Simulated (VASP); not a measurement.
# Sn (P6_3/mmc) in VASP: relaxation of cell and atoms with PBEsol

Aim: the relaxation of cell and atoms of Sn with PBEsol.

Program: VASP 6.6.1. These are calculated values, not measurements. Logs are shortened: lines on timing, memory, paths and dates and some standing lists are left out, and cuts for length are marked.

## Step 1: The cell of the first run

It takes space group P6_3/mmc (No. 194, hexagonal). The conventional cell has a = 4.610 Å, b = 4.610 Å, c = 7.580 Å, α = 90.00°, β = 90.00°, γ = 120.00°. Sn (site symmetry 3m) has 4 Sn at 2.83 to 2.84 Å within 3.7 Å.

This isn't the form of Sn at room conditions, which is tetragonal (white tin).

## Step 2: Relaxation of cell and atoms, PBEsol

INCAR

```
ALGO = Fast
EDIFF = 1E-6
EDIFFG = -0.01
ENCUT = 600
GGA = PS
IBRION = 2
ISIF = 3
ISMEAR = 0
LASPH = True
LCHARG = False
LREAL = False
LWAVE = False
NELM = 60
NSW = 80
PREC = Accurate
SIGMA = 0.1
```

KPOINTS

```
k-points
0
Gamma
  12 12 6
```

POSCAR

```
Sn
1.0
    4.6104866497      0.0000000000      0.0000000000
   -2.3052433249      3.9927985624      0.0000000000
    0.0000000000      0.0000000000      7.5802769672
Sn
4
Direct
    0.6666666667      0.3333333333      0.0626697236
    0.3333333333      0.6666666667      0.5626697236
    0.6666666667      0.3333333333      0.4373302764
    0.3333333333      0.6666666667      0.9373302764
```

Potentials or basis: VASP PAW PBE potentials, release 64 (Sn_d).

Started as:

```sh
$ cat potpaw_PBE.64/Sn_d/POTCAR > POTCAR
$ mpirun -np 1 vasp_std > vasp.out
```

OUTCAR:

```text
EDIFF = 1E-6
   EDIFFG = -0.01
   ENCUT = 600
   GGA = PS
   IBRION = 2
   ISIF = 3
   ISMEAR = 0
   LASPH = True
   LREAL = False
   NELM = 60
   NSW = 80
   PREC = Accurate

 ion  position               nearest neighbor table
   1  0.667  0.333  0.063-   4 2.83   4 2.83   4 2.83   3 2.84
   2  0.333  0.667  0.563-   3 2.83   3 2.83   3 2.83   4 2.84
   3  0.667  0.333  0.437-   2 2.83   2 2.83   2 2.83   1 2.84
   4  0.333  0.667  0.937-   1 2.83   1 2.83   1 2.83   2 2.84

  LATTYP: Found a hexagonal cell.
 ALAT       =     4.6104866497
 C/A-ratio  =     1.6441381449

  Lattice vectors:

 A1 = (   4.6104866497,   0.0000000000,   0.0000000000)
 A2 = (  -2.3052433249,   3.9927985624,   0.0000000000)
 A3 = (   0.0000000000,   0.0000000000,   7.5802769672)

Analysis of symmetry for initial positions (statically):
=====================================================================
 Subroutine PRICEL returns:
 Original cell was already a primitive cell.

 Routine SETGRP: Setting up the symmetry group for a
 hexagonal supercell.

 Subroutine GETGRP returns: Found 24 space group operations
 (whereof 12 operations were pure point group operations)
 out of a pool of 24 trial point group operations.

The static configuration has the point symmetry D_3d.
 The point group associated with its full space group is D_6h.

Analysis of symmetry for dynamics (positions and initial velocities):
=====================================================================
 Subroutine PRICEL returns:
 Original cell was already a primitive cell.

 Routine SETGRP: Setting up the symmetry group for a
 hexagonal supercell.

 Subroutine GETGRP returns: Found 24 space group operations
 (whereof 12 operations were pure point group operations)
 out of a pool of 24 trial point group operations.

The dynamic configuration has the point symmetry D_3d.
 The point group associated with its full space group is D_6h.

 Subroutine INISYM returns: Found 24 space group operations
 (whereof 12 operations are pure point group operations),
 and found     1 'primitive' translations

----------------------------------------------------------------------------------------

                                     Primitive cell

  volume of cell :     139.5434

  direct lattice vectors                    reciprocal lattice vectors
     4.610486650  0.000000000  0.000000000     0.216896843  0.125225451  0.000000000
    -2.305243325  3.992798562  0.000000000     0.000000000  0.250450902  0.000000000
     0.000000000  0.000000000  7.580276967     0.000000000  0.000000000  0.131921301

  length of vectors
     4.610486650  4.610486650  7.580276967     0.250450902  0.250450902  0.131921301

  position of ions in fractional coordinates (direct lattice)
     0.666666667  0.333333333  0.062669724
     0.333333333  0.666666667  0.562669724
     0.666666667  0.333333333  0.437330276
     0.333333333  0.666666667  0.937330276

  ion indices of the primitive-cell ions
   primitive index   ion index
                 1           1
                 2           2
                 3           3
                 4           4

----------------------------------------------------------------------------------------

 KPOINTS: k-points

Automatic generation of k-mesh.
 Grid dimensions read from file:
 generate k-points for:   12   12    6

 Generating k-lattice:

  Cartesian coordinates                     Fractional coordinates (reciprocal lattice)
     0.018074737  0.010435454  0.000000000     0.083333333  0.000000000  0.000000000
     0.000000000  0.020870908  0.000000000     0.000000000  0.083333333  0.000000000
     0.000000000  0.000000000  0.021986884     0.000000000  0.000000000  0.166666667

  Length of vectors
     0.020870908  0.020870908  0.021986884

  Shift w.r.t. Gamma in fractional coordinates (k-lattice)
     0.000000000  0.000000000  0.000000000

 Subroutine IBZKPT returns following result:
 ===========================================

 Found     76 irreducible k-points:

 Following reciprocal coordinates:
            Coordinates               Weight
  0.000000  0.000000  0.000000      1.000000
  0.083333 -0.000000  0.000000      6.000000
  0.166667 -0.000000  0.000000      6.000000
  0.250000  0.000000  0.000000      6.000000
  0.333333  0.000000  0.000000      6.000000
  0.416667  0.000000  0.000000      6.000000
[... 16 lines left out ...]
  0.250000  0.000000  0.166667     12.000000
  0.333333  0.000000  0.166667     12.000000
 [... further k-points ...]
   k-points           NKPTS =     76   k-points in BZ     NKDIM =     76   number of bands    NBANDS=     33
   number of dos      NEDOS =    301   number of ions     NIONS =      4
   total plane-waves  NPLWV = 102400
   dimension x,y,z NGX =    40 NGY =   40 NGZ =   64
   dimension x,y,z NGXF=    80 NGYF=   80 NGZF=  128
   ions per type =               4
   NGX,Y,Z   is equivalent  to a cutoff of  14.42, 14.42, 14.04 a.u.
   NGXF,Y,Z  is equivalent  to a cutoff of  28.85, 28.85, 28.07 a.u.
 SYSTEM =  unknown system
   PREC   = accura    normal or accurate (medium, high low for compatibility)
   ISTART =      0    job   : 0-new  1-cont  2-samecut
   ICHARG =      2    charge: 1-file 2-atom 10-const
   ISPIN  =      1    spin polarized calculation?
   LNONCOLLINEAR =      F non collinear calculations
   LSORBIT =      F    spin-orbit coupling
   LASPH  =      T    aspherical Exc in radial PAW
   ENCUT  =  600.0 eV  44.10 Ry    6.64 a.u.   9.21  9.21 15.14*2*pi/ulx,y,z
   NELM   =     60;   NELMIN=  2; NELMDL= -5     # of ELM steps
   EDIFF  = 0.1E-05   stopping-criterion for ELM
   LREAL  =      F    real-space projection
   EDIFFG = -.1E-01   stopping-criterion for IOM
   NSW    =     80    number of steps for IOM
   IBRION =      2    ionic relax: 0-MD 1-quasi-New 2-CG
   NFREE  =      1    steps in history (QN), initial steepest desc. (CG)
   ISIF   =      3    stress and relaxation
   ISYM   =      2    0-nonsym 1-usesym 2-fastsym
   POTIM  = 0.5000    time-step for ionic-motion
   TEBEG  =    0.0;   TEEND  =   0.0 temperature during run
   PSTRESS=    0.0 pullay stress
   NELECT =      56.0000    total number of electrons
   NUPDOWN=      -1.0000    fix difference up-down
   EMIN   =  10.00;   EMAX   =-10.00  energy-range for DOS
   EFERMI =   0.00;   METHOD = LEGACY
   ISMEAR =     0;   SIGMA  =   0.10  broadening in eV -4-tet -1-fermi 0-gaus
   EFERMI_NEDOS =   21; number of points for ismear=-14 and -15
   IALGO  =     68    algorithm
   IMIX   =      4    mixing-type and parameters
     AMIX     =   0.40;   BMIX     =  1.00
     AMIX_MAG =   1.60;   BMIX_MAG =  1.00
  volume/ion in A,a.u.               =      34.89       235.42
  Fermi-wavevector in a.u.,A,eV,Ry     =   1.207539  2.281917 19.839334  1.458150
  Thomas-Fermi vector in A             =   2.343173
   LORBIT       =      0    0 simple, 1 ext, 2 COOP (PROOUT), +10 PAW based schemes
   GGA     = PS    functional components
   LHFCALC =     F    Hartree Fock is set to
   AEXX    =    0.0000 exact exchange contribution
   IVDW    =     0    specifies the selected vdW correction
   LEPSILON=     F    determine dielectric tensor
   LRPA    =     F    only Hartree local field effects (RPA)
 conjugate gradient relaxation of ions
 non-spin polarized calculation
 RMM-DIIS sequential band-by-band and
 Gauss-broadening in eV      SIGMA  =   0.10
  energy-cutoff  :      600.00
  volume of cell :      139.54
 maximum number of plane-waves:      4674
 NGX is ok and might be reduce to    40
   NGX = 19   NGY = 19   NGZ = 31

 number of electron      56.0000015 magnetization

 Free energy of the ion-electron system (eV)
  ---------------------------------------------------
  ext. energy  EPLUGINS =         0.00000000
  ---------------------------------------------------
  free energy    TOTEN  =       -16.87357924 eV

  energy without entropy =      -16.87270477  energy(sigma->0) =      -16.87314201

 E-fermi :   5.3536     XC(G=0):  -8.9669

 val. band max:        5.3344145225   @ k =   0.0833  -0.0000   0.0000
 cond. band min:       5.4659474733   @ k =   0.0000   0.0000   0.0000
 fundamental gap:      0.1315329508
 Fermi energy:         5.3536061078

 k-point     1 :       0.0000    0.0000    0.0000
  band No.  band energies     occupation
      1     -16.3355      2.00000
      2     -16.3355      2.00000
      3     -16.2844      2.00000
      4     -16.2836      2.00000
      5     -16.2836      2.00000
      6     -16.2617      2.00000
[... 25 lines left out ...]
     32       7.2507      0.00000
     33       7.6347      0.00000

 k-point     2 :       0.0833   -0.0000    0.0000
  band No.  band energies     occupation
      1     -16.3420      2.00000
      2     -16.3375      2.00000
      3     -16.2899      2.00000
      4     -16.2872      2.00000
      5     -16.2834      2.00000
      6     -16.2531      2.00000
[... 25 lines left out ...]
     32       7.4298      0.00000
     33       7.8198      0.00000

 k-point     3 :       0.1667   -0.0000    0.0000
  band No.  band energies     occupation
      1     -16.3532      2.00000
      2     -16.3421      2.00000
      3     -16.3012      2.00000
      4     -16.2952      2.00000
      5     -16.2815      2.00000
      6     -16.2394      2.00000
[... 25 lines left out ...]
     32       7.8365      0.00000
     33       8.0539      0.00000

 k-point     4 :       0.2500    0.0000    0.0000
  band No.  band energies     occupation
      1     -16.3609      2.00000
      2     -16.3464      2.00000
      3     -16.3138      2.00000
      4     -16.3037      2.00000
      5     -16.2759      2.00000
      6     -16.2286      2.00000
[... 673 lines left out ...]
     32       8.0047      0.00000
     33       8.0966      0.00000

 k-point    23 :       0.2500    0.0000    0.1667
  band No.  band energies     occupation
      1     -16.3568      2.00000
      2     -16.3441      2.00000
      3     -16.3115      2.00000
      4     -16.3074      2.00000
      5     -16.2796      2.00000
      6     -16.2304      2.00000
[... 25 lines left out ...]
     32       8.4179      0.00000
     33       8.7902      0.00000

 k-point    24 :       0.3333    0.0000    0.1667
  band No.  band energies     occupation
      1     -16.3586      2.00000
      2     -16.3471      2.00000
      3     -16.3229      2.00000
      4     -16.3135      2.00000
      5     -16.2694      2.00000
      6     -16.2221      2.00000
[... 25 lines left out ...]
     32       8.6510      0.00000
     33       9.1115      0.00000

 [... further k-points ...]

------------------------ aborting loop because EDIFF is reached ----------------------------------------

  FORCE on cell =-STRESS in cart. coord.  units (eV):
  Direction    XX          YY          ZZ          XY          YZ          ZX
  --------------------------------------------------------------------------------------
  -------------------------------------------------------------------------------------
  Total       -0.0198111     -0.0198111     -0.0146444      0.0000000      0.0000000      0.0000000
  in kB       -0.2274621     -0.2274621     -0.1681411      0.0000000      0.0000000      0.0000000
  external PRESSURE =      -0.2076884 kB  Pullay stress =       0.0000000 kB

 VOLUME and BASIS-vectors are now :
 -----------------------------------------------------------------------------
  energy-cutoff  :      600.00
  volume of cell :      139.54
      direct lattice vectors                 reciprocal lattice vectors
     4.610486650  0.000000000  0.000000000     0.216896843  0.125225451  0.000000000
    -2.305243325  3.992798562  0.000000000     0.000000000  0.250450902  0.000000000
     0.000000000  0.000000000  7.580276967     0.000000000  0.000000000  0.131921301

 POSITION                                       TOTAL-FORCE (eV/Angst)
 -----------------------------------------------------------------------------------
      2.30524      1.33093      0.47505         0.000000      0.000000     -0.000512
     -0.00000      2.66187      4.26519        -0.000000     -0.000000     -0.000512
      2.30524      1.33093      3.31508         0.000000      0.000000      0.000512
     -0.00000      2.66187      7.10522        -0.000000     -0.000000      0.000512
 -----------------------------------------------------------------------------------
    total drift:                               -0.000000     -0.000000      0.000000

  FREE ENERGIE OF THE ION-ELECTRON SYSTEM (eV)
  ---------------------------------------------------
  free  energy   TOTEN  =       -16.8735792410 eV

  energy  without entropy=      -16.8727047705  energy(sigma->0) =      -16.87314201

 reached required accuracy - stopping structural energy minimisation
```

Run time: 7.5 min. Hardware: 1 thread of Intel Xeon Platinum 8488C (Sapphire Rapids), shared host; peak memory 0.5 GiB.

Results:

| Property | Result |
| --- | --- |
| Free energy | -16.8736 eV |
| Pressure after relaxing | 0.0 GPa |
| Band gap on the k mesh | zero (bands 28 and 29 overlap by 0.06 eV) |

Final structure:
```yaml
crystal:
  lattice:
    - [4.61049, 0.00000, 0.00000]
    - [-2.30524, 3.99280, 0.00000]
    - [0.00000, 0.00000, 7.58028]
  atoms:
    - { symbol: Sn, position: [0.66667, 0.33333, 0.06267] }
    - { symbol: Sn, position: [0.33333, 0.66667, 0.56267] }
    - { symbol: Sn, position: [0.66667, 0.33333, 0.43733] }
    - { symbol: Sn, position: [0.33333, 0.66667, 0.93733] }
```

Caveat: the PAW data sets were made with another functional, which shifts forces and pressure a little; spin-orbit coupling is left out, which moves the levels of the heavy elements.

The gap in the log of VASP goes by the Fermi energy; the results here count the filled bands.